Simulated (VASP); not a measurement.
Runs of VASP 6.6.1 on BAs. It takes space group F-43m (No. 216, cubic). The conventional cell has a = 4.784 Å, b = 4.784 Å, c = 4.784 Å, α = 90.00°, β = 90.00°, γ = 90.00°. Within 2.7 Å of B (site symmetry -43m) lie 4 As at 2.07 Å. As (site symmetry -43m) has 4 B at 2.07 Å within 2.7 Å. 

```csv
level,k mesh,cutoff (eV),smearing,grid for exact exchange (PRECFOCK),share of exact exchange,screening parameter,gap on the mesh (eV),pressure (GPa)
PBE+D4,6 × 6 × 6,500,gaussian 0.01 eV,-,-,-,1.28,-1.5
PBE,6 × 6 × 6,500,methfessel-paxton 0.18 eV,-,-,-,1.28,2.9
HSE06,4 × 4 × 4,420,gaussian 0.01 eV,Normal,0.25,0.2079 1/Å,2.12,(a)
PBE,6 × 6 × 6,500,fermi-dirac 0.05 eV,-,-,-,1.28,2.9
PBE,6 × 6 × 6,500,gaussian 0.01 eV,-,-,-,1.28,2.9
```

Alike in all rows: task single point; potentials or basis VASP PAW PBE potentials, release 64 (B, As); no spin polarisation; cell as given.

**Question.** Estimate the missing entries.

**Answer.** (a) -0.6.

Caveats: some runs use coarse meshes; the PAW data sets were made with another functional, which shifts forces and pressure a little (at least some runs).

A k mesh can miss the band edges, and the runs leave out spin-orbit coupling on As.

Wall time of the runs with 2 atoms in the input: PBE single point (3 runs), 6.5 to 6.8 s each; PBE+D4 single point, 6.9 s; HSE06 single point, 63 s. They ran on one MPI rank of Intel Xeon (Emerald Rapids) or Intel Xeon 8481C. Launch command: `mpirun -np 1 vasp_std > vasp.out`. This isn't a like-for-like benchmark. The hosts were shared with other jobs.
